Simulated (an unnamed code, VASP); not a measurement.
**Hg2O in VASP and in the unnamed code**

File INCAR:

```
SYSTEM = Hg2O
PREC = Accurate ; ENCUT = 600
EDIFF = 1E-7 ; ISMEAR = 0
SIGMA = 0.1 ; LREAL = .FALSE.
LASPH = .TRUE. ; NELM = 60
ALGO = Normal ; ISIF = 3
LWAVE = .FALSE. ; LCHARG = .FALSE.
GGA = PE ; IBRION = 2
NSW = 90 ; EDIFFG = -0.04
```

KPOINTS

```
Automatic mesh
0
G
  4 4 6
  0 0 0
```

The input POSCAR:

```
Hg2O
1.0
    4.8384685637      0.0000000000      0.0000000000
    0.0000000000      5.9053135424      0.0000000000
    0.0000000000      0.0000000000      3.6864937101
Hg O
4 2
Direct
    0.2004000000      0.3787000000      0.0000000000
    0.7996000000      0.6213000000      0.0000000000
    0.7004000000      0.1213000000      0.5000000000
    0.2996000000      0.8787000000      0.5000000000
    0.0000000000      0.0000000000      0.0000000000
    0.5000000000      0.5000000000      0.5000000000
```

Input for the unnamed code:

```yaml
crystal:
  lattice:
    - [4.8384685637, 0.0, 0.0]
    - [0.0, 5.9053135424, 0.0]
    - [0.0, 0.0, 3.6864937101]
  atoms:
    - { symbol: Hg, position: [0.2004, 0.3787, 0.0] }
    - { symbol: Hg, position: [0.7996, 0.6213, 0.0] }
    - { symbol: Hg, position: [0.7004, 0.1213, 0.5] }
    - { symbol: Hg, position: [0.2996, 0.8787, 0.5] }
    - { symbol: O, position: [0.0, 0.0, 0.0] }
    - { symbol: O, position: [0.5, 0.5, 0.5] }
basis:
  ecutwfc: 420
kpoints:
  mp_grid: { grid: [4, 4, 6] }
hamiltonian:
  xc: pbe
scf:
  occupations: { method: gaussian, width: 0.1 }
  lower_state_search: "off"
output:
  forces: true
  stress: true
  eigenvalues: true
relax:
  adjacent_minimum: "off"
  f_tol: 0.04
  max_steps: 70
  cell: { stress_tol: 0.4 }
```

Alike in both runs: task relaxation of cell and atoms; functional PBE; k mesh 4 × 4 × 6; occupations gaussian, width 0.1 eV; no spin polarisation.

|  | VASP | unnamed code |
| --- | --- | --- |
| version | VASP 6.6.1 | unnamed code |
| potentials or method | VASP PAW PBE potentials, release 64 (Hg, O) | scalar-relativistic, plane waves, PAW |
| plane-wave cutoff (eV) | 600 | 420 |
| valence electrons in the cell | 60 | 92 |

The unnamed code gave:

| Quantity | Value |
| --- | --- |
| gap on the k mesh at the Fermi level, each at its own relaxed structure (eV) | 0.14 |
| relaxed volume (Å³/atom) | 19.34 |
| relaxed length of the cell vector where the two differ most in proportion (Å) | 5.396 |

Problem. Estimate VASP's values.

Solution. gap on the k mesh at the Fermi level, each at its own relaxed structure (eV): 0.11; relaxed volume (Å³/atom): 19.46; relaxed length of the cell vector where the two differ most in proportion (Å): 5.424.

VASP's potentials hold 60 valence electrons a cell and the unnamed code's 92, so a difference there can come from the potentials and not from the codes.

Neither program's run includes spin-orbit coupling.

Time and hardware:

- unnamed code: 66 s of wall time on 1 thread of an Intel Xeon Platinum 8488C (Sapphire Rapids), started by `dft run input.yaml --threads 1 --pin off --max-ram 2560MiB --backend cpu --events-out ev --progress --plain --runs-dir out`.

Each time is that of a single run on a host shared with other jobs, which can slow it. The unnamed code's time covers its whole relaxation, of 7 steps. The unnamed code was a development build.
